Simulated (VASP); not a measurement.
# BN (P6_3/mmc) in VASP: notebook, part 2 of 2

VASP 6.6.1. Earlier steps stand in the parts before.

## 3. Electric field gradients, PBE, non-collinear spin, zero start, spin-orbit coupling

INCAR reads:

```
PREC = Accurate
ENCUT = 520
EDIFF = 1E-8
ISMEAR = -1
SIGMA = 0.02
LREAL = False
LASPH = True
NELM = 150
ALGO = Normal
ISIF = 2
LWAVE = False
LCHARG = False
MAGMOM = 0 0 0 0 0 0 0 0 0 0 0 0
LORBIT = 11
LSORBIT = True
GGA_COMPAT = False
LORBMOM = True
GGA = PE
LEFG = True
NBANDS = 30
```

KPOINTS reads:

```
regular mesh
0
Gamma
  13 13 4
```

POSCAR reads:

```
BN
1.0
    2.4982400000      0.0000000000      0.0000000000
   -1.2491200000      2.1635393048      0.0000000000
    0.0000000000      0.0000000000      6.6357000000
B N
2 2
Direct
    0.3333333333      0.6666666667      0.2500000000
    0.6666666667      0.3333333333      0.7500000000
    0.3333333333      0.6666666667      0.7500000000
    0.6666666667      0.3333333333      0.2500000000
```

Potentials or basis: VASP PAW PBE potentials, release 64 (B, N).

Run with:

```console
> cat potpaw_PBE.64/B/POTCAR potpaw_PBE.64/N/POTCAR > POTCAR
> mpirun -np 1 vasp_ncl > vasp.out
```

OUTCAR:

```text
PREC = Accurate
   ENCUT = 520
   EDIFF = 1E-8
   ISMEAR = -1
   LREAL = False
   LASPH = True
   NELM = 150
   ISIF = 2
   LORBIT = 11
   LSORBIT = True
   GGA = PE

 ion  position               nearest neighbor table
   1  0.333  0.667  0.250-   4 1.44   4 1.44   4 1.44
   2  0.667  0.333  0.750-   3 1.44   3 1.44   3 1.44
   3  0.333  0.667  0.750-   2 1.44   2 1.44   2 1.44
   4  0.667  0.333  0.250-   1 1.44   1 1.44   1 1.44

  LATTYP: Found a hexagonal cell.
 ALAT       =     2.4982400000
 C/A-ratio  =     2.6561499296

  Lattice vectors:

 A1 = (   2.4982400000,   0.0000000000,   0.0000000000)
 A2 = (  -1.2491200000,   2.1635393048,   0.0000000000)
 A3 = (   0.0000000000,   0.0000000000,   6.6357000000)

Analysis of symmetry for initial positions (statically):
=====================================================================
 Subroutine PRICEL returns:
 Original cell was already a primitive cell.

 Routine SETGRP: Setting up the symmetry group for a
 hexagonal supercell.

 Subroutine GETGRP returns: Found 24 space group operations
 (whereof 12 operations were pure point group operations)
 out of a pool of 24 trial point group operations.

The static configuration has the point symmetry D_3d.
 The point group associated with its full space group is D_6h.

Analysis of symmetry for dynamics (positions and initial velocities):
=====================================================================
 Subroutine PRICEL returns:
 Original cell was already a primitive cell.

 Routine SETGRP: Setting up the symmetry group for a
 hexagonal supercell.

 Subroutine GETGRP returns: Found 24 space group operations
 (whereof 12 operations were pure point group operations)
 out of a pool of 24 trial point group operations.

The dynamic configuration has the point symmetry D_3d.
 The point group associated with its full space group is D_6h.

Analysis of structural, dynamic, and magnetic symmetry:
=====================================================================
 Subroutine PRICEL returns:
 Original cell was already a primitive cell.

 Routine SETGRP: Setting up the symmetry group for a
 hexagonal supercell.

 Subroutine GETGRP returns: Found 24 space group operations
 (whereof 12 operations were pure point group operations)
 out of a pool of 24 trial point group operations.

The overall configuration has the point symmetry D_3d.
 The point group associated with its full space group is D_6h.

 Subroutine INISYM returns: Found 24 space group operations
 (whereof 12 operations are pure point group operations),
 and found     1 'primitive' translations

----------------------------------------------------------------------------------------

                                     Primitive cell

  volume of cell :      35.8662

  direct lattice vectors                    reciprocal lattice vectors
     2.498240000  0.000000000  0.000000000     0.400281798  0.231102804  0.000000000
[... 929 lines left out ...]

  energy  without entropy=      -35.1469447190  energy(sigma->0) =      -35.14694472

 Electric field gradients (V/A^2)
---------------------------------------------------------------------
 ion       V_xx      V_yy      V_zz      V_xy      V_xz      V_yz
---------------------------------------------------------------------
   1     -17.630   -17.630    35.260     0.000     0.000    -0.000
   2     -17.630   -17.630    35.260     0.000    -0.000     0.000
   3      -1.203    -1.203     2.406    -0.001     0.000    -0.000
   4      -1.203    -1.203     2.406    -0.001    -0.000     0.000
---------------------------------------------------------------------

 Electric field gradients after diagonalization (V/A^2)
 (convention: |V_zz| > |V_xx| > |V_yy|)
----------------------------------------------------------------------
 ion       V_xx      V_yy      V_zz     asymmetry (V_yy - V_xx)/ V_zz
----------------------------------------------------------------------
   1     -17.630   -17.630    35.260       0.000
   2     -17.630   -17.630    35.260       0.000
   3      -1.204    -1.202     2.406       0.001
   4      -1.204    -1.202     2.406       0.001
----------------------------------------------------------------------

           NMR quadrupolar parameters

 Cq : quadrupolar parameter    Cq=e*Q*V_zz/h
 eta: asymmetry parameters     (V_yy - V_xx)/ V_zz
 Q  : nuclear electric quadrupole moment in mb (millibarn)
----------------------------------------------------------------------
 ion       Cq(MHz)       eta       Q (mb)
----------------------------------------------------------------------
   1       0.085       0.000       1.000
   2       0.085       0.000       1.000
   3       0.006       0.001       1.000
   4       0.006       0.001       1.000
----------------------------------------------------------------------

 orbital moment (x)

 # of ion     p       tot
 --------------------------------
  1        -0.000  -0.000
  2        -0.000  -0.000
  3        -0.000  -0.000
  4        -0.000  -0.000
 --------------------------------
           -0.000  -0.000

 orbital moment (y)

 # of ion     p       tot
 --------------------------------
  1         0.000   0.000
  2         0.000   0.000
  3        -0.000  -0.000
  4         0.000   0.000
 --------------------------------
            0.000   0.000

 orbital moment (z)

 # of ion     p       tot
 --------------------------------
  1        -0.000  -0.000
  2        -0.000  -0.000
  3         0.000   0.000
  4         0.000   0.000
 --------------------------------
           -0.000  -0.000

 Spin-Orbit-Coupling matrix elements

 Ion:    1  E_soc:     -0.0000036
 l=   1
     0.0000000    -0.0000006    -0.0000005
    -0.0000006     0.0000000    -0.0000006
    -0.0000005    -0.0000006     0.0000000
 l=   2
     0.0000000     0.0000000     0.0000000     0.0000000     0.0000000
     0.0000000     0.0000000     0.0000000     0.0000000     0.0000000
     0.0000000     0.0000000     0.0000000     0.0000000     0.0000000
     0.0000000     0.0000000     0.0000000     0.0000000     0.0000000
     0.0000000     0.0000000     0.0000000     0.0000000     0.0000000
 l=   3
     0.0000000     0.0000000     0.0000000     0.0000000     0.0000000     0.0000000     0.0000000
     0.0000000     0.0000000     0.0000000     0.0000000     0.0000000     0.0000000     0.0000000
     0.0000000     0.0000000     0.0000000     0.0000000     0.0000000     0.0000000     0.0000000
     0.0000000     0.0000000     0.0000000     0.0000000     0.0000000     0.0000000     0.0000000
[... 49 lines left out ...]
 l=   2
     0.0000000     0.0000000     0.0000000     0.0000000     0.0000000
     0.0000000     0.0000000     0.0000000     0.0000000     0.0000000
     0.0000000     0.0000000     0.0000000     0.0000000     0.0000000
     0.0000000     0.0000000     0.0000000     0.0000000     0.0000000
     0.0000000     0.0000000     0.0000000     0.0000000     0.0000000
 l=   3
     0.0000000     0.0000000     0.0000000     0.0000000     0.0000000     0.0000000     0.0000000
     0.0000000     0.0000000     0.0000000     0.0000000     0.0000000     0.0000000     0.0000000
     0.0000000     0.0000000     0.0000000     0.0000000     0.0000000     0.0000000     0.0000000
     0.0000000     0.0000000     0.0000000     0.0000000     0.0000000     0.0000000     0.0000000
     0.0000000     0.0000000     0.0000000     0.0000000     0.0000000     0.0000000     0.0000000
     0.0000000     0.0000000     0.0000000     0.0000000     0.0000000     0.0000000     0.0000000
     0.0000000     0.0000000     0.0000000     0.0000000     0.0000000     0.0000000     0.0000000

 total charge

# of ion       s       p       d       tot
------------------------------------------
    1        0.748   1.436   0.000   2.183
    2        0.748   1.436   0.000   2.183
    3        1.227   2.804   0.000   4.031
    4        1.227   2.804   0.000   4.031
--------------------------------------------------
tot          3.949   8.479   0.000  12.428

 magnetization (x)

# of ion       s       p       d       tot
------------------------------------------
    1        0.000   0.000   0.000   0.000
    2        0.000   0.000   0.000   0.000
    3        0.000   0.000   0.000   0.000
    4        0.000   0.000   0.000   0.000
--------------------------------------------------
tot          0.000   0.000   0.000   0.000

 magnetization (y)

# of ion       s       p       d       tot
------------------------------------------
    1        0.000   0.000   0.000   0.000
    2        0.000   0.000   0.000   0.000
    3        0.000  -0.000   0.000  -0.000
    4       -0.000   0.000   0.000  -0.000
--------------------------------------------------
tot         -0.000  -0.000   0.000  -0.000

 magnetization (z)

# of ion       s       p       d       tot
------------------------------------------
    1        0.000   0.000   0.000   0.000
    2        0.000   0.000   0.000   0.000
    3        0.000   0.000   0.000   0.000
    4        0.000   0.000   0.000   0.000
--------------------------------------------------
tot          0.000   0.000   0.000   0.000
```

OSZICAR:

```text
N       E                     dE             d eps       ncg     rms          rms(c)
DAV:   1     0.604087683404E+02    0.60409E+02   -0.79235E+03  3780   0.993E+02
DAV:   2    -0.342186975344E+02   -0.94627E+02   -0.87960E+02  4962   0.249E+02
DAV:   3    -0.387118336346E+02   -0.44931E+01   -0.44623E+01  4936   0.511E+01
DAV:   4    -0.387525286776E+02   -0.40695E-01   -0.40670E-01  4800   0.535E+00
DAV:   5    -0.387530135399E+02   -0.48486E-03   -0.48478E-03  4794   0.551E-01    0.113E+01
DAV:   6    -0.355101768189E+02    0.32428E+01   -0.57880E+00  4468   0.187E+01    0.509E+00
DAV:   7    -0.352265614365E+02    0.28362E+00   -0.57928E-01  4662   0.572E+00    0.317E+00
DAV:   8    -0.351508628219E+02    0.75699E-01   -0.25242E-01  4390   0.348E+00    0.481E-01
DAV:   9    -0.351458732402E+02    0.49896E-02   -0.17061E-02  4406   0.106E+00    0.194E-01
DAV:  10    -0.351468237390E+02   -0.95050E-03   -0.14420E-03  4236   0.290E-01    0.394E-02
DAV:  11    -0.351469198376E+02   -0.96099E-04   -0.86319E-05  4578   0.778E-02    0.220E-02
DAV:  12    -0.351469445370E+02   -0.24699E-04   -0.19121E-05  4130   0.320E-02    0.152E-02
DAV:  13    -0.351469445302E+02    0.67653E-08   -0.57503E-06  4572   0.175E-02    0.244E-03
DAV:  14    -0.351469446458E+02   -0.11564E-06   -0.32231E-07  4554   0.450E-03    0.797E-04
DAV:  15    -0.351469447184E+02   -0.72521E-07   -0.71950E-08  4252   0.199E-03    0.475E-04
DAV:  16    -0.351469447190E+02   -0.61027E-09   -0.61233E-09  3834   0.620E-04
   1 F= -.35146945E+02 E0= -.35146945E+02  d E =-.186734E-10  mag=    -0.0000     0.0000     0.0000
```

stdout:

```text
POSCAR found type information on POSCAR B N
 POSCAR found :  2 types and       4 ions
 scaLAPACK will be used
 LDA part: xc-table for (Slater+PW92), standard interpolation
 POSCAR, INCAR and KPOINTS ok, starting setup
 FFT: planning ... GRIDC
 FFT: planning ... GRID_SOFT
 FFT: planning ... GRID
 WAVECAR not read
 entering main loop
ion   1

ion   2

ion   3

ion   4
```

Wall time 2.7 min (1 thread of AMD EPYC 7R13 (Zen 3), shared host); peak memory 0.25 GiB.

Results:

```yaml
Free_energy: -35.1469 eV
Pressure: 5.1 GPa
Net_moment: 0.00 μB per cell
Largest_electric_field_gradient_by_atom: B +35.3; N +2.4 V/Å²
Valence_electrons_inside_the_program's_atomic_spheres: B 2.18; N 4.03
```

Moments on the atoms (μB; x, y, z):
```
B   0.00 0.00 0.00
B   0.00 0.00 0.00
N   0.00 0.00 0.00
N   0.00 0.00 0.00
```

Electric field gradients, principal values (V/Å²):
| atom | least | middle | greatest (by size) |
| --- | --- | --- | --- |
| 1 B | -17.630 | -17.630 | 35.260 |
| 2 B | -17.630 | -17.630 | 35.260 |
| 3 N | -1.202 | -1.204 | 2.406 |
| 4 N | -1.202 | -1.204 | 2.406 |

Caveat: the cell stands under pressure; without QUAD_EFG the Cq values of the log hold for a quadrupole moment of 1 mb, not for the nuclei; this functional lacks dispersion, which binds layers or chains, so the pressure and a relaxed spacing across them are unreliable.
